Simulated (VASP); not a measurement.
# RaSe (P-6m2) in VASP: a series of runs, part 2 of 3

VASP 6.6.1.

### Step 3. Single point, r2SCAN

This run uses another cell than the first one, of 39.65 Å³/atom.

POSCAR

```
RaSe
1.0
    4.6444373528      0.0000000000      0.0000000000
   -2.3222186764      4.0222007338      0.0000000000
    0.0000000000      0.0000000000      4.2449915933
Ra Se
1 1
Direct
    0.0000000000      0.0000000000      0.0000000000
    0.6666666667      0.3333333333      0.5000000000
```

INCAR.step1

```
PREC = Accurate
ENCUT = 520
ISMEAR = 0
SIGMA = 0.05
LREAL = False
LASPH = True
NELM = 100
NBANDS = 15
GGA = PE
ALGO = Normal
EDIFF = 1E-4
LWAVE = True
LCHARG = False
```

INCAR.step2

```
PREC = Accurate
ENCUT = 520
EDIFF = 1E-7
ISMEAR = 0
SIGMA = 0.05
LREAL = False
LASPH = True
NELM = 100
ALGO = Normal
ISIF = 2
LWAVE = False
LCHARG = True
METAGGA = R2SCAN
LMIXTAU = True
LELF = True
LVHAR = True
NBANDS = 15
ISTART = 1
```

KPOINTS

```
regular mesh
0
Gamma
  6 6 6
```

Potentials or basis: VASP PAW PBE potentials, release 64 (Ra_sv, Se).

The run is started by

```sh
$ cat potpaw_PBE.64/Ra_sv/POTCAR potpaw_PBE.64/Se/POTCAR > POTCAR
$ cp INCAR.step1 INCAR
$ mpirun -np 1 vasp_std > vasp.out
$ cp INCAR.step2 INCAR
$ mpirun -np 1 vasp_std > vasp.out
```

OUTCAR:

```text
PREC = Accurate
   ENCUT = 520
   EDIFF = 1E-7
   ISMEAR = 0
   LREAL = False
   LASPH = True
   NELM = 100
   ISIF = 2
   METAGGA = R2SCAN
   ISTART = 1

 ion  position               nearest neighbor table
   1  0.000  0.000  0.000-
   2  0.667  0.333  0.500-

  LATTYP: Found a hexagonal cell.
 ALAT       =     4.6444373528
 C/A-ratio  =     0.9139948008

  Lattice vectors:

 A1 = (   4.6444373528,   0.0000000000,   0.0000000000)
 A2 = (  -2.3222186764,   4.0222007338,   0.0000000000)
 A3 = (   0.0000000000,   0.0000000000,   4.2449915933)

Analysis of symmetry for initial positions (statically):
=====================================================================
 Subroutine PRICEL returns:
 Original cell was already a primitive cell.

 Routine SETGRP: Setting up the symmetry group for a
 hexagonal supercell.

 Subroutine GETGRP returns: Found 12 space group operations
 (whereof 12 operations were pure point group operations)
 out of a pool of 24 trial point group operations.

The static configuration has the point symmetry D_3h.

Analysis of symmetry for dynamics (positions and initial velocities):
=====================================================================
 Subroutine PRICEL returns:
 Original cell was already a primitive cell.

 Routine SETGRP: Setting up the symmetry group for a
 hexagonal supercell.

 Subroutine GETGRP returns: Found 12 space group operations
 (whereof 12 operations were pure point group operations)
 out of a pool of 24 trial point group operations.

The dynamic configuration has the point symmetry D_3h.

 Subroutine INISYM returns: Found 12 space group operations
 (whereof 12 operations are pure point group operations),
 and found     1 'primitive' translations

----------------------------------------------------------------------------------------

                                     Primitive cell
[... 114 lines left out ...]
  Thomas-Fermi vector in A             =   2.089452
   LORBIT       =      0    0 simple, 1 ext, 2 COOP (PROOUT), +10 PAW based schemes
   METAGGA = R2SCAN    functional components
   LHFCALC =     F    Hartree Fock is set to
   AEXX    =    0.0000 exact exchange contribution
   IVDW    =     0    specifies the selected vdW correction
   LEPSILON=     F    determine dielectric tensor
   LRPA    =     F    only Hartree local field effects (RPA)
 non-spin polarized calculation
 Gauss-broadening in eV      SIGMA  =   0.05
  energy-cutoff  :      520.00
  volume of cell :       79.30
 maximum number of plane-waves:      2158
 NGX is ok and might be reduce to    36
   NGX = 17   NGY = 17   NGZ = 15

 number of electron      15.9999998 magnetization

 Free energy of the ion-electron system (eV)
  ---------------------------------------------------
  ext. energy  EPLUGINS =         0.00000000
  ---------------------------------------------------
  free energy    TOTEN  =       -83.00956242 eV

  energy without entropy =      -83.00956242  energy(sigma->0) =      -83.00956242

 E-fermi :   2.2903     XC(G=0):  -8.8301

 val. band max:        2.0718037174   @ k =   0.0000   0.0000   0.0000
 cond. band min:       4.2220681687   @ k =   0.0000   0.0000   0.0000
 fundamental gap:      2.1502644512
 Fermi energy:         2.2903267088

 k-point     1 :       0.0000    0.0000    0.0000
  band No.  band energies     occupation
      1     -27.5567      2.00000
      2      -9.3513      2.00000
      3      -8.8020      2.00000
      4      -8.8020      2.00000
      5      -8.6686      2.00000
      6       1.3731      2.00000
      7       1.3731      2.00000
      8       2.0718      2.00000
      9       4.2221      0.00000
     10       4.8768      0.00000
     11       7.9716      0.00000
     12       7.9716      0.00000
     13       9.3067      0.00000
     14       9.3067      0.00000
[... 401 lines left out ...]
      2      -9.9145      2.00000
      3      -9.0776      2.00000
      4      -8.7872      2.00000
      5      -8.3442      2.00000
      6       0.3871      2.00000
      7       1.0537      2.00000
      8       1.0938      2.00000
      9       5.4117      0.00000
     10       6.8872      0.00000
     11       8.1400      0.00000
     12       9.0262      0.00000
     13       9.9019      0.00000
     14      10.4035      0.00000
     15      11.6748      0.00000

 [... further k-points ...]
[... 5 lines left out ...]
  --------------------------------------------------------------------------------------
  -------------------------------------------------------------------------------------
  Total       -0.0008115     -0.0008115     -0.0009119     -0.0000000      0.0000000      0.0000000
  in kB       -0.0163953     -0.0163953     -0.0184233     -0.0000000      0.0000000      0.0000000
  external PRESSURE =      -0.0170713 kB  Pullay stress =       0.0000000 kB

 VOLUME and BASIS-vectors are now :
 -----------------------------------------------------------------------------
  energy-cutoff  :      520.00
  volume of cell :       79.30
      direct lattice vectors                 reciprocal lattice vectors
     4.644437353  0.000000000  0.000000000     0.215311334  0.124310056  0.000000000
    -2.322218676  4.022200734  0.000000000     0.000000000  0.248620113  0.000000000
     0.000000000  0.000000000  4.244991593     0.000000000  0.000000000  0.235571727

 POSITION                                       TOTAL-FORCE (eV/Angst)
 -----------------------------------------------------------------------------------
      0.00000      0.00000      0.00000        -0.000000      0.000000      0.000000
      2.32222      1.34073      2.12250         0.000000     -0.000000      0.000000
 -----------------------------------------------------------------------------------
    total drift:                               -0.000000      0.000000      0.000000

  FREE ENERGIE OF THE ION-ELECTRON SYSTEM (eV)
  ---------------------------------------------------
  free  energy   TOTEN  =       -83.0095624151 eV

  energy  without entropy=      -83.0095624151  energy(sigma->0) =      -83.00956242
```

OUTCAR.step1:

```text
PREC = Accurate
   ENCUT = 520
   ISMEAR = 0
   LREAL = False
   LASPH = True
[... 655 lines left out ...]
      0.00000      0.00000      0.00000        -0.000000      0.000000      0.000000
      2.32222      1.34073      2.12250         0.000000      0.000000      0.000000
 -----------------------------------------------------------------------------------
    total drift:                               -0.000000      0.000000      0.000000

  FREE ENERGIE OF THE ION-ELECTRON SYSTEM (eV)
  ---------------------------------------------------
  free  energy   TOTEN  =        -8.4566322711 eV

  energy  without entropy=       -8.4566322711  energy(sigma->0) =       -8.45663227
```

It took 79 s on 1 thread of Intel Xeon 6975P-C (Granite Rapids), shared host; peak memory 0.23 GiB.

What came out:

```yaml
Free_energy: -83.0096 eV
Pressure: 0.0 GPa
Band_gap_on_the_k_mesh: 2.15 eV
```

Caveat: the PAW data sets were made with another functional, which shifts forces and pressure a little; spin-orbit coupling is left out, which moves the levels of the heavy elements.

### Step 4. Single point, r2SCAN (38.86 Å³/atom)

This run uses another cell than the first one, of 38.86 Å³/atom.

POSCAR

```
RaSe
1.0
    4.6085634232      0.0000000000      0.0000000000
   -2.3042817116      3.9911329994      0.0000000000
    0.0000000000      0.0000000000      4.2251097191
Ra Se
1 1
Direct
    0.0000000000      0.0000000000      0.0000000000
    0.6666666667      0.3333333333      0.5000000000
```

INCAR.step1

```
PREC = Accurate ; ENCUT = 520
ISMEAR = 0 ; SIGMA = 0.05
LREAL = F ; LASPH = T
NELM = 100 ; NBANDS = 15
GGA = PE ; ALGO = Normal
EDIFF = 1E-4 ; LWAVE = T
LCHARG = F
```

INCAR.step2

```
PREC = Accurate ; ENCUT = 520
EDIFF = 1E-6 ; ISMEAR = 0
SIGMA = 0.05 ; LREAL = F
LASPH = T ; NELM = 100
ALGO = Normal ; ISIF = 2
LWAVE = F ; LCHARG = T
METAGGA = R2SCAN ; LMIXTAU = T
LELF = T ; LVHAR = T
NBANDS = 15 ; ISTART = 1
```

KPOINTS

```
Automatic mesh
0
Gamma
  6 6 6
```

The run is started by

```sh
$ cat potpaw_PBE.64/Ra_sv/POTCAR potpaw_PBE.64/Se/POTCAR > POTCAR
$ cp INCAR.step1 INCAR
$ mpirun -np 1 vasp_std > vasp.out
$ cp INCAR.step2 INCAR
$ mpirun -np 1 vasp_std > vasp.out
```

Run time: 55 s. Hardware: 1 thread of Intel Xeon 6975P-C (Granite Rapids), shared host; peak memory 0.23 GiB.

The run converged. Its results:

```
Free energy            : -83.0060 eV
Pressure               : 0.7 GPa
Band gap on the k mesh : 2.16 eV
```

Levels at points of the mesh, in eV from the valence-band top:
```tsv
k point	band 6	band 7	band 8	band 9	band 10	band 11
(0.00, 0.00, 0.00)	-0.71	-0.71	0.00	2.16	2.83	5.95
(0.50, 0.00, 0.00)	-2.03	-0.64	-0.40	2.59	5.82	6.11
(0.00, 0.00, 0.50)	-2.51	-0.65	-0.65	4.44	4.44	4.75
(0.50, 0.00, 0.50)	-1.52	-1.16	-1.13	3.72	5.21	7.65
```

Caveat: the PAW data sets were made with another functional, which shifts forces and pressure a little; spin-orbit coupling is left out, which moves the levels of the heavy elements.

### Step 5. Relaxation of shape and atoms at fixed volume, r2SCAN (38.86 Å³/atom)

This run uses another cell than the first one, of 38.86 Å³/atom.

POSCAR

```
RaSe
1.0
    4.6132656931      0.0000000000      0.0000000000
   -2.3066328465      3.9952052846      0.0000000000
    0.0000000000      0.0000000000      4.2165008584
Ra Se
1 1
Direct
    0.0000000000      0.0000000000      0.0000000000
    0.6666666667      0.3333333333      0.5000000000
```

INCAR.step1

```
SYSTEM = RaSe
  PREC = Accurate
  ENCUT = 600
  ISMEAR = 0
  SIGMA = 0.05
  LREAL = .False.
  LASPH = .True.
  NELM = 100
  GGA = PE
  ALGO = Normal
  EDIFF = 1E-4
  LWAVE = .True.
  LCHARG = .False.
```

INCAR.step2

```
SYSTEM = RaSe
  PREC = Accurate
  ENCUT = 600
  EDIFF = 1E-7
  ISMEAR = 0
  SIGMA = 0.05
  LREAL = .False.
  LASPH = .True.
  NELM = 100
  ALGO = Normal
  ISIF = 4
  LWAVE = .False.
  LCHARG = .False.
  METAGGA = R2SCAN
  LMIXTAU = .True.
  IBRION = 2
  NSW = 60
  EDIFFG = -0.01
  ISTART = 1
```

KPOINTS

```
Automatic mesh
0
Gamma
  6 6 6
  0 0 0
```

The run is started by

```sh
$ cat potpaw_PBE.64/Ra_sv/POTCAR potpaw_PBE.64/Se/POTCAR > POTCAR
$ cp INCAR.step1 INCAR
$ mpirun -np 1 vasp_std > vasp.out
$ cp INCAR.step2 INCAR
$ mpirun -np 1 vasp_std > vasp.out
```

Wall time 2.1 min (1 thread of Intel Xeon 6975P-C (Granite Rapids), shared host); peak memory 0.29 GiB.

The run converged. Its results:

| Property | Result |
| --- | --- |
| Free energy | -83.0054 eV |
| Energy gained by relaxing | 0.0 meV/atom |
| Ionic steps | 2 |
| Pressure after relaxing | 0.7 GPa |
| Band gap on the k mesh | 2.16 eV |

Final structure:
```cif
data_structure
_symmetry_space_group_name_H-M 'P 1'
_symmetry_Int_Tables_number 1
_cell_length_a 4.6102
_cell_length_b 4.6102
_cell_length_c 4.2221
_cell_angle_alpha 90.000
_cell_angle_beta 90.000
_cell_angle_gamma 120.000
_cell_volume 77.71
loop_
_atom_site_label
_atom_site_type_symbol
_atom_site_fract_x
_atom_site_fract_y
_atom_site_fract_z
_atom_site_occupancy
Ra1 Ra 0.00000 0.00000 0.00000 1
Se1 Se 0.66667 0.33333 0.50000 1
```

Levels at points of the mesh, in eV from the valence-band top:
```csv
k point,band 5,band 6,band 7,band 8,band 9,band 10,band 11,band 12
"(0.00, 0.00, 0.00)",-10.70,-0.72,-0.72,0.00,2.16,2.82,5.95,5.95
"(0.50, 0.00, 0.00)",-9.97,-2.04,-0.64,-0.40,2.59,5.82,6.11,6.51
"(0.00, 0.00, 0.50)",-9.65,-2.52,-0.65,-0.65,4.44,4.44,4.75,5.23
"(0.50, 0.00, 0.50)",-10.78,-1.52,-1.17,-1.13,3.72,5.20,7.64,8.00
```

Caveat: the PAW data sets were made with another functional, which shifts forces and pressure a little; spin-orbit coupling is left out, which moves the levels of the heavy elements.

### Step 6. Single point, r2SCAN (40.44 Å³/atom)

This run uses another cell than the first one, of 40.44 Å³/atom.

POSCAR

```
RaSe
1.0
    4.6796975928      0.0000000000      0.0000000000
   -2.3398487964      4.0527369974      0.0000000000
    0.0000000000      0.0000000000      4.2648881496
Ra Se
1 1
Direct
    0.0000000000      0.0000000000      0.0000000000
    0.6666666667      0.3333333333      0.5000000000
```

INCAR.step1

```
SYSTEM = RaSe
PREC = Accurate
ENCUT = 520
ISMEAR = 0
SIGMA = 0.05
LREAL = .False.
LASPH = .True.
NELM = 100
NBANDS = 15
GGA = PE
ALGO = Normal
EDIFF = 1E-4
LWAVE = .True.
LCHARG = .False.
```

INCAR.step2

```
SYSTEM = RaSe
PREC = Accurate
ENCUT = 520
EDIFF = 1E-6
ISMEAR = 0
SIGMA = 0.05
LREAL = .False.
LASPH = .True.
NELM = 100
ALGO = Normal
ISIF = 2
LWAVE = .False.
LCHARG = .False.
METAGGA = R2SCAN
LMIXTAU = .True.
NBANDS = 15
ISTART = 1
```

KPOINTS

```
regular mesh
0
Gamma
  6 6 6
  0 0 0
```

Potentials or basis: VASP PAW PBE potentials, release 64 (Ra_sv, Se).

The run is started by

```sh
$ cat potpaw_PBE.64/Ra_sv/POTCAR potpaw_PBE.64/Se/POTCAR > POTCAR
$ cp INCAR.step1 INCAR
$ mpirun -np 1 vasp_std > vasp.out
$ cp INCAR.step2 INCAR
$ mpirun -np 1 vasp_std > vasp.out
```

OUTCAR:

```text
SYSTEM = RaSe
   PREC = Accurate
   ENCUT = 520
   EDIFF = 1E-6
   ISMEAR = 0
   LREAL = .False.
   LASPH = .True.
   NELM = 100
   ISIF = 2
   METAGGA = R2SCAN
   ISTART = 1

 ion  position               nearest neighbor table
   1  0.000  0.000  0.000-
   2  0.667  0.333  0.500-

  LATTYP: Found a hexagonal cell.
 ALAT       =     4.6796975928
 C/A-ratio  =     0.9113597759

  Lattice vectors:

 A1 = (   4.6796975928,   0.0000000000,   0.0000000000)
 A2 = (  -2.3398487964,   4.0527369974,   0.0000000000)
 A3 = (   0.0000000000,   0.0000000000,   4.2648881496)

Analysis of symmetry for initial positions (statically):
=====================================================================
 Subroutine PRICEL returns:
 Original cell was already a primitive cell.

 Routine SETGRP: Setting up the symmetry group for a
 hexagonal supercell.

 Subroutine GETGRP returns: Found 12 space group operations
 (whereof 12 operations were pure point group operations)
 out of a pool of 24 trial point group operations.

The static configuration has the point symmetry D_3h.

Analysis of symmetry for dynamics (positions and initial velocities):
[... 165 lines left out ...]
 Fermi energy:         2.2068322288

 k-point     1 :       0.0000    0.0000    0.0000
  band No.  band energies     occupation
      1     -27.7247      2.00000
      2      -9.4276      2.00000
      3      -8.9684      2.00000
      4      -8.9684      2.00000
      5      -8.8326      2.00000
      6       1.2717      2.00000
      7       1.2717      2.00000
      8       1.9563      2.00000
      9       4.0873      0.00000
     10       4.7435      0.00000
     11       7.8082      0.00000
     12       7.8082      0.00000
     13       9.1259      0.00000
     14       9.1259      0.00000
[... 401 lines left out ...]
      2      -9.9997      2.00000
      3      -9.2204      2.00000
      4      -8.9531      2.00000
      5      -8.4901      2.00000
      6       0.2962      2.00000
      7       0.9676      2.00000
      8       0.9951      2.00000
      9       5.2807      0.00000
     10       6.7250      0.00000
     11       7.9759      0.00000
     12       8.8300      0.00000
     13       9.6900      0.00000
     14      10.2087      0.00000
     15      11.4410      0.00000

 [... further k-points ...]
[... 5 lines left out ...]
  --------------------------------------------------------------------------------------
  -------------------------------------------------------------------------------------
  Total       -0.3230845     -0.3230845     -0.3095005      0.0000000      0.0000000      0.0000000
  in kB       -6.3996007     -6.3996007     -6.1305304      0.0000000      0.0000000      0.0000000
  external PRESSURE =      -6.3099106 kB  Pullay stress =       0.0000000 kB

 VOLUME and BASIS-vectors are now :
 -----------------------------------------------------------------------------
  energy-cutoff  :      520.00
  volume of cell :       80.89
      direct lattice vectors                 reciprocal lattice vectors
     4.679697593  0.000000000  0.000000000     0.213689022  0.123373414  0.000000000
    -2.339848796  4.052736997  0.000000000     0.000000000  0.246746828  0.000000000
     0.000000000  0.000000000  4.264888150     0.000000000  0.000000000  0.234472738

 POSITION                                       TOTAL-FORCE (eV/Angst)
 -----------------------------------------------------------------------------------
      0.00000      0.00000      0.00000         0.000000      0.000000      0.000000
      2.33985      1.35091      2.13244         0.000000     -0.000000      0.000000
 -----------------------------------------------------------------------------------
    total drift:                               -0.000000      0.000000      0.000000

  FREE ENERGIE OF THE ION-ELECTRON SYSTEM (eV)
  ---------------------------------------------------
  free  energy   TOTEN  =       -83.0064937790 eV

  energy  without entropy=      -83.0064937790  energy(sigma->0) =      -83.00649378
```

OUTCAR.step1:

```text
SYSTEM = RaSe
   PREC = Accurate
   ENCUT = 520
   ISMEAR = 0
   LREAL = .False.
   LASPH = .True.
[... 655 lines left out ...]
      0.00000      0.00000      0.00000         0.000000      0.000000      0.000000
      2.33985      1.35091      2.13244         0.000000      0.000000      0.000000
 -----------------------------------------------------------------------------------
    total drift:                               -0.000000      0.000000      0.000000

  FREE ENERGIE OF THE ION-ELECTRON SYSTEM (eV)
  ---------------------------------------------------
  free  energy   TOTEN  =        -8.4557186984 eV

  energy  without entropy=       -8.4557186984  energy(sigma->0) =       -8.45571870
```

Wall time 60 s (1 thread of Intel Xeon 6975P-C (Granite Rapids), shared host); peak memory 0.23 GiB.

What came out:

```yaml
Free_energy: -83.0065 eV
Pressure: -0.6 GPa
Band_gap_on_the_k_mesh: 2.13 eV
```

Caveat: the PAW data sets were made with another functional, which shifts forces and pressure a little; spin-orbit coupling is left out, which moves the levels of the heavy elements. A k mesh can miss the band edges.

(Part 2 of 3 ends here.)
